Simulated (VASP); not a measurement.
Wanted: the native input for a VASP 6.6.1 run.

```yaml
Task: single point
Functional: r2SCAN
Potentials_or_basis: VASP PAW PBE potentials, release 64 (Ca_sv)
Cutoff: 520 eV
k_mesh: 6 × 6 × 6
Occupations: gaussian, width 0.1 eV
Spin: no spin polarisation
Dipole_correction: no
Further_INCAR_settings: ALGO = Normal; EDIFF = 1e-06; NBANDS = 11
```

The system is Ca.

```xyz
1
Lattice="-2.2400 2.2400 2.2400 2.2400 -2.2400 2.2400 2.2400 2.2400 -2.2400" Properties=species:S:1:pos:R:3 pbc="T T T"
Ca    0.0000    0.0000    0.0000
```

This isn't the form of Ca at room conditions, which is fcc.

One way to write it, as run:

POSCAR

```
Ca
1.0
   -2.2400000000      2.2400000000      2.2400000000
    2.2400000000     -2.2400000000      2.2400000000
    2.2400000000      2.2400000000     -2.2400000000
Ca
1
Direct
    0.0000000000      0.0000000000      0.0000000000
```

INCAR.step1

```
PREC = Accurate
ENCUT = 520
ISMEAR = 0
SIGMA = 0.1
LREAL = F
LASPH = T
NELM = 80
NBANDS = 11
GGA = PE
ALGO = Normal
EDIFF = 1E-4
LWAVE = T
LCHARG = F
```

INCAR.step2

```
PREC = Accurate
ENCUT = 520
EDIFF = 1E-6
ISMEAR = 0
SIGMA = 0.1
LREAL = F
LASPH = T
NELM = 80
ALGO = Normal
ISIF = 2
LWAVE = F
LCHARG = F
METAGGA = R2SCAN
LMIXTAU = T
NBANDS = 11
ISTART = 1
```

KPOINTS

```
Automatic mesh
0
Gamma
  6 6 6
```

Potentials or basis: VASP PAW PBE potentials, release 64 (Ca_sv).

The run is started by

```console
$ cat potpaw_PBE.64/Ca_sv/POTCAR > POTCAR
$ cp INCAR.step1 INCAR
$ mpirun -np 1 vasp_std > vasp.out
$ cp INCAR.step2 INCAR
$ mpirun -np 1 vasp_std > vasp.out
```

It gave:

```
Pressure               : -0.5 GPa
Band gap on the k mesh : zero (bands 5 and 6 overlap by 0.39 eV)
```

Caveat: the PAW data sets were made with another functional, which shifts forces and pressure a little.

Run time: 34 s on 1 thread of Intel(R) Xeon(R) 6975P-C (Granite Rapids), on a shared host, peak memory 0.16 GiB.
